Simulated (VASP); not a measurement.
# AlN (P1) in VASP: notebook

AlN is run at these levels: r2SCAN; tasks: single point.

All numbers are computed with VASP 6.6.1; they aren't measurements. Logs are shortened: lines on timing, memory, paths and dates and some standing lists are left out, and cuts for length are marked.

## (1) The cell of the first run

The typed cell holds 4 atoms: a = 3.077 Å, b = 3.094 Å, c = 5.014 Å, α = 90.78°, β = 90.04°, γ = 119.86°.

## (2) Single point, r2SCAN (atoms moved at random and the cell strained at random)

POSCAR reads:

```
AlN
1.0
    3.0773956249     -0.0009592410     -0.0011499718
   -1.5395285394      2.6833828580     -0.0212041752
   -0.0018428201     -0.0403001122      5.0138650967
Al N
2 2
Direct
    0.3938327523      0.6584587025      0.0093419863
    0.6992444927      0.4195482218      0.5096343930
    0.2962389914      0.6288822108      0.4078421780
    0.6106837636      0.2931108649      0.8431814426
```

INCAR.step1 reads:

```
SYSTEM = AlN
  ALGO = Normal
  EDIFF = 1E-5
  ENCUT = 660
  GGA = PE
  GGA_COMPAT = .False.
  ISMEAR = 0
  LASPH = .True.
  LCHARG = .False.
  LREAL = .False.
  LWAVE = .True.
  NBANDS = 16
  NELM = 120
  PREC = Accurate
  SIGMA = 0.05
```

INCAR.step2 reads:

```
SYSTEM = AlN
  ALGO = Normal
  EDIFF = 1E-6
  ENCUT = 660
  GGA_COMPAT = .False.
  ISIF = 2
  ISMEAR = 0
  ISTART = 1
  LASPH = .True.
  LCHARG = .False.
  LMIXTAU = .True.
  LREAL = .False.
  LWAVE = .False.
  METAGGA = R2SCAN
  NBANDS = 16
  NELM = 120
  PREC = Accurate
  SIGMA = 0.05
```

KPOINTS reads:

```
k-points
0
Gamma
  12 12 4
  0 0 0
```

Potentials or basis: VASP PAW PBE potentials, release 64 (Al, N).

On the command line:

```sh
cat potpaw_PBE.64/Al/POTCAR potpaw_PBE.64/N/POTCAR > POTCAR
cp INCAR.step1 INCAR
mpirun -np 1 vasp_std > vasp.out
cp INCAR.step2 INCAR
mpirun -np 1 vasp_std > vasp.out
```

OUTCAR:

```text
SYSTEM = AlN
   EDIFF = 1E-6
   ENCUT = 660
   ISIF = 2
   ISMEAR = 0
   ISTART = 1
   LASPH = .True.
   LREAL = .False.
   METAGGA = R2SCAN
   NELM = 120
   PREC = Accurate

 ion  position               nearest neighbor table
   1  0.394  0.658  0.009-   4 1.77   4 1.93   3 2.02   4 2.24   2 2.89   2 2.91   2 3.12   2 3.15
                             2 3.22   2 3.27
   2  0.699  0.420  0.510-   3 1.70   4 1.71   3 1.74   3 2.17   1 2.89   1 2.91   1 3.12   1 3.15
                             1 3.22   1 3.27
   3  0.296  0.629  0.408-   2 1.70   2 1.74   1 2.02   2 2.17
   4  0.611  0.293  0.843-   2 1.71   1 1.77   1 1.93   1 2.24

  LATTYP: Found a triclinic cell.
 ALAT       =     3.0920755718
 B/A-ratio  =     0.9952525150
 C/A-ratio  =     1.6215733662
 COS(alpha) =     0.0007386989
 COS(beta)  =     0.0143846901
 COS(gamma) =     0.4970897687

  Lattice vectors:

 A1 = (   1.5378670855,   2.6824236170,  -0.0223541470)
 A2 = (   3.0773956249,  -0.0009592410,  -0.0011499718)
 A3 = (   0.0018428201,   0.0403001122,  -5.0138650967)

Analysis of symmetry for initial positions (statically):
=====================================================================
 Subroutine PRICEL returns:
 Original cell was already a primitive cell.

 Routine SETGRP: Setting up the symmetry group for a
 triclinic supercell.

 Subroutine GETGRP returns: Found  1 space group operations
 (whereof  1 operations were pure point group operations)
 out of a pool of  2 trial point group operations.

The static configuration has the point symmetry C_1 .

Analysis of symmetry for dynamics (positions and initial velocities):
=====================================================================
 Subroutine PRICEL returns:
 Original cell was already a primitive cell.

 Routine SETGRP: Setting up the symmetry group for a
 triclinic supercell.

 Subroutine GETGRP returns: Found  1 space group operations
 (whereof  1 operations were pure point group operations)
 out of a pool of  2 trial point group operations.

The dynamic configuration has the point symmetry C_1 .

 Subroutine INISYM returns: Found  1 space group operations
 (whereof  1 operations are pure point group operations),
 and found     1 'primitive' translations

----------------------------------------------------------------------------------------

[... 97 lines left out ...]
   LREAL  =      F    real-space projection
   EDIFFG = 0.1E-04   stopping-criterion for IOM
   NSW    =      0    number of steps for IOM
   IBRION =     -1    ionic relax: 0-MD 1-quasi-New 2-CG
   NFREE  =      0    steps in history (QN), initial steepest desc. (CG)
   ISIF   =      2    stress and relaxation
   ISYM   =      2    0-nonsym 1-usesym 2-fastsym
   POTIM  = 0.5000    time-step for ionic-motion
   TEBEG  =    0.0;   TEEND  =   0.0 temperature during run
   PSTRESS=    0.0 pullay stress
   NELECT =      16.0000    total number of electrons
   NUPDOWN=      -1.0000    fix difference up-down
   EMIN   =  10.00;   EMAX   =-10.00  energy-range for DOS
   EFERMI =   0.00;   METHOD = LEGACY
   ISMEAR =     0;   SIGMA  =   0.05  broadening in eV -4-tet -1-fermi 0-gaus
   EFERMI_NEDOS =   21; number of points for ismear=-14 and -15
   IALGO  =     38    algorithm
   IMIX   =      4    mixing-type and parameters
     AMIX     =   0.40;   BMIX     =  1.00
     AMIX_MAG =   1.60;   BMIX_MAG =  1.00
  volume/ion in A,a.u.               =      10.35        69.83
  Fermi-wavevector in a.u.,A,eV,Ry     =   1.192534  2.253562 19.349342  1.422137
  Thomas-Fermi vector in A             =   2.328570
   LORBIT       =      0    0 simple, 1 ext, 2 COOP (PROOUT), +10 PAW based schemes
   METAGGA = R2SCAN    functional components
   LHFCALC =     F    Hartree Fock is set to
   AEXX    =    0.0000 exact exchange contribution
   IVDW    =     0    specifies the selected vdW correction
   LEPSILON=     F    determine dielectric tensor
   LRPA    =     F    only Hartree local field effects (RPA)
 non-spin polarized calculation
 Gauss-broadening in eV      SIGMA  =   0.05
  energy-cutoff  :      660.00
  volume of cell :       41.39
 maximum number of plane-waves:      1617
 NGX is ok and might be reduce to    28

 number of electron      16.0000000 magnetization

 Free energy of the ion-electron system (eV)
  ---------------------------------------------------
  ext. energy  EPLUGINS =         0.00000000
  ---------------------------------------------------
  free energy    TOTEN  =       -36.42966620 eV

  energy without entropy =      -36.42966620  energy(sigma->0) =      -36.42966620

 E-fermi :   6.8722     XC(G=0): -11.4427

 val. band max:        6.6267287842   @ k =   0.0000   0.0000   0.0000
 cond. band min:      10.3078194138   @ k =   0.0000   0.0000   0.0000
 fundamental gap:      3.6810906296
 Fermi energy:         6.8721920827

 k-point     1 :       0.0000    0.0000    0.0000
  band No.  band energies     occupation
      1     -10.1025      2.00000
      2      -7.8776      2.00000
      3      -0.2827      2.00000
      4       4.5172      2.00000
      5       5.2108      2.00000
      6       5.4704      2.00000
[... 433 lines left out ...]
      3       0.8408      2.00000
      4       2.1647      2.00000
      5       2.3810      2.00000
      6       3.1546      2.00000
[... 8 lines left out ...]
     15      21.1397      0.00000
     16      22.7577      0.00000

 [... further k-points ...]

------------------------ aborting loop because EDIFF is reached ----------------------------------------

  FORCE on cell =-STRESS in cart. coord.  units (eV):
  Direction    XX          YY          ZZ          XY          YZ          ZX
  --------------------------------------------------------------------------------------
  -------------------------------------------------------------------------------------
  Total        7.8359070      0.3418168      3.9303808     -0.7598762     -0.6121887     -1.4660080
  in kB      303.2964380     13.2303531    152.1292299    -29.4117499    -23.6953601    -56.7432731
  external PRESSURE =     156.2186737 kB  Pullay stress =       0.0000000 kB

 VOLUME and BASIS-vectors are now :
 -----------------------------------------------------------------------------
  energy-cutoff  :      660.00
  volume of cell :       41.39
      direct lattice vectors                 reciprocal lattice vectors
     3.077395625 -0.000959241 -0.001149972     0.325008826  0.186479047  0.001618324
    -1.539528539  2.683382858 -0.021204175     0.000117309  0.372754909  0.002996148
    -0.001842820 -0.040300112  5.013865097     0.000075040  0.001619191  0.199459972

 POSITION                                       TOTAL-FORCE (eV/Angst)
 -----------------------------------------------------------------------------------
      0.19825      1.76614      0.03242        -2.931762      0.725940     -0.123213
      1.50501      1.10460      2.54554        -0.764122     -3.078074     -0.733657
     -0.05729      1.67081      2.03119         1.482593      3.204114     -4.685155
      1.42651      0.75196      4.22068         2.213292     -0.851979      5.542025
 -----------------------------------------------------------------------------------
    total drift:                               -0.000210     -0.000444     -0.002187

  FREE ENERGIE OF THE ION-ELECTRON SYSTEM (eV)
  ---------------------------------------------------
  free  energy   TOTEN  =       -36.4296661955 eV

  energy  without entropy=      -36.4296661955  energy(sigma->0) =      -36.42966620
```

OUTCAR.step1:

```text
SYSTEM = AlN
   EDIFF = 1E-5
   ENCUT = 660
   GGA = PE
   ISMEAR = 0
   LASPH = .True.
   LREAL = .False.
   NELM = 120
[... 690 lines left out ...]
      1.50501      1.10460      2.54554        -0.737707     -2.943358     -0.841462
     -0.05729      1.67081      2.03119         1.417074      3.129958     -4.483726
      1.42651      0.75196      4.22068         2.146236     -0.930228      5.297516
 -----------------------------------------------------------------------------------
    total drift:                                0.001173      0.000079      0.000539

  FREE ENERGIE OF THE ION-ELECTRON SYSTEM (eV)
  ---------------------------------------------------
  free  energy   TOTEN  =       -27.8248886895 eV

  energy  without entropy=      -27.8248886895  energy(sigma->0) =      -27.82488869
```

OSZICAR.step1:

```text
N       E                     dE             d eps       ncg     rms          rms(c)
DAV:   1     0.561202555072E+02    0.56120E+02   -0.84732E+03  9344   0.109E+03
DAV:   2    -0.289889612507E+02   -0.85109E+02   -0.76485E+02 12792   0.228E+02
DAV:   3    -0.334788336408E+02   -0.44899E+01   -0.44711E+01 12496   0.565E+01
DAV:   4    -0.335087837509E+02   -0.29950E-01   -0.29948E-01 11616   0.499E+00
DAV:   5    -0.335091751328E+02   -0.39138E-03   -0.39138E-03 12800   0.576E-01    0.132E+01
DAV:   6    -0.278314180254E+02    0.56778E+01   -0.12413E+01 12640   0.282E+01    0.460E+00
DAV:   7    -0.278502149509E+02   -0.18797E-01   -0.79670E-01 10320   0.626E+00    0.307E+00
DAV:   8    -0.278264095089E+02    0.23805E-01   -0.54289E-02 13648   0.222E+00    0.452E-01
DAV:   9    -0.278244811796E+02    0.19283E-02   -0.72997E-03 12840   0.637E-01    0.241E-01
DAV:  10    -0.278249309687E+02   -0.44979E-03   -0.19005E-03 11984   0.301E-01    0.895E-02
DAV:  11    -0.278248857545E+02    0.45214E-04   -0.18181E-04 11744   0.120E-01    0.236E-02
DAV:  12    -0.278248886895E+02   -0.29350E-05   -0.24951E-05 12472   0.435E-02
   1 F= -.27824889E+02 E0= -.27824889E+02  d E =-.126406E-18
```

It took 14 min on 1 thread of Oxide Virtual Turin-like, shared host; peak memory 0.32 GiB.

What came out:

```yaml
Free_energy: -36.4297 eV
Pressure: 15.6 GPa
Largest_force: 6.028 eV/Å
Band_gap_on_the_k_mesh: 3.68 eV
```

Forces on the atoms (eV/Å):
```
Al  -2.932  0.726 -0.123
Al  -0.764 -3.078 -0.734
N    1.483  3.204 -4.685
N    2.213 -0.852  5.542
```

Caveat: the cell differs from its parent crystal (atoms moved at random and the cell strained at random); the stress differs along the axes, from 1 to 30 GPa; the PAW data sets were made with another functional, which shifts forces and pressure a little.

## (3) Single point, r2SCAN

POSCAR is that of step 2.

INCAR.step1 reads:

```
SYSTEM = AlN
PREC = Accurate
ENCUT = 660
ISMEAR = 1
SIGMA = 0.05
LREAL = .FALSE.
LASPH = .TRUE.
NELM = 120
NBANDS = 16
GGA = PE
ALGO = Normal
EDIFF = 1E-5
LWAVE = .TRUE.
LCHARG = .FALSE.
GGA_COMPAT = .FALSE.
```

INCAR.step2 reads:

```
SYSTEM = AlN
PREC = Accurate
ENCUT = 660
EDIFF = 1E-6
ISMEAR = 1
SIGMA = 0.05
LREAL = .FALSE.
LASPH = .TRUE.
NELM = 120
ALGO = Normal
ISIF = 2
LWAVE = .FALSE.
LCHARG = .TRUE.
METAGGA = R2SCAN
LMIXTAU = .TRUE.
LELF = .TRUE.
LVHAR = .TRUE.
NBANDS = 16
ISTART = 1
GGA_COMPAT = .FALSE.
```

KPOINTS reads:

```
Automatic mesh
0
G
  12 12 4
  0 0 0
```

Potentials or basis: VASP PAW PBE potentials, release 64 (Al, N).

On the command line:

```sh
cat potpaw_PBE.64/Al/POTCAR potpaw_PBE.64/N/POTCAR > POTCAR
cp INCAR.step1 INCAR
mpirun -np 1 vasp_std > vasp.out
cp INCAR.step2 INCAR
mpirun -np 1 vasp_std > vasp.out
```

It took 22 min on 1 thread of Oxide Virtual Turin-like, shared host; peak memory 0.32 GiB.

The run converged. Its results:

```
Free energy            : -36.4297 eV
Pressure               : 15.6 GPa
Largest force          : 6.028 eV/Å
Band gap on the k mesh : 3.68 eV
```

Forces on the atoms (eV/Å):
```
Al  -2.932  0.726 -0.123
Al  -0.764 -3.078 -0.734
N    1.483  3.204 -4.685
N    2.213 -0.852  5.542
```

Stress tensor (GPa, compression positive):
```
30.33 -2.94 -5.67
-2.94  1.32 -2.37
-5.67 -2.37 15.21
```

Levels at points of the mesh, in eV from the valence-band top:
```
           k point  band 4  band 5  band 6  band 7  band 8  band 9  band 10  band 11  band 12  band 13
(0.00, 0.00, 0.00)   -2.11   -1.42   -1.16   -0.48    0.00    3.68     6.75     9.78    11.53    11.87
(0.50, 0.00, 0.00)   -4.60   -4.23   -2.74   -2.38   -1.14    4.83     5.87     7.66    10.14    10.94
(0.00, 0.50, 0.00)   -4.86   -3.88   -3.07   -2.59   -1.12    5.00     6.03     7.42    10.83    11.14
(0.50, 0.50, 0.00)   -5.17   -3.99   -2.79   -2.35   -0.73    5.14     5.68     7.58    10.21    10.83
(0.00, 0.00, 0.50)   -4.06   -2.02   -1.37   -0.51   -0.20    5.81     6.48     8.72    11.29    11.81
(0.50, 0.00, 0.50)   -5.81   -2.66   -2.41   -1.83   -1.49    4.56     5.43     8.25     9.23    11.80
(0.00, 0.50, 0.50)   -6.06   -2.96   -2.45   -1.90   -1.35    4.65     5.48     8.45     9.63    11.75
(0.50, 0.50, 0.50)   -6.32   -2.60   -2.14   -1.61   -1.13    4.31     5.05     8.70     8.90    12.02
```

Caveat: the stress differs along the axes, from 1 to 30 GPa; the PAW data sets were made with another functional, which shifts forces and pressure a little. r2SCAN opens gaps a little over a GGA but as a rule still falls short of measured ones.
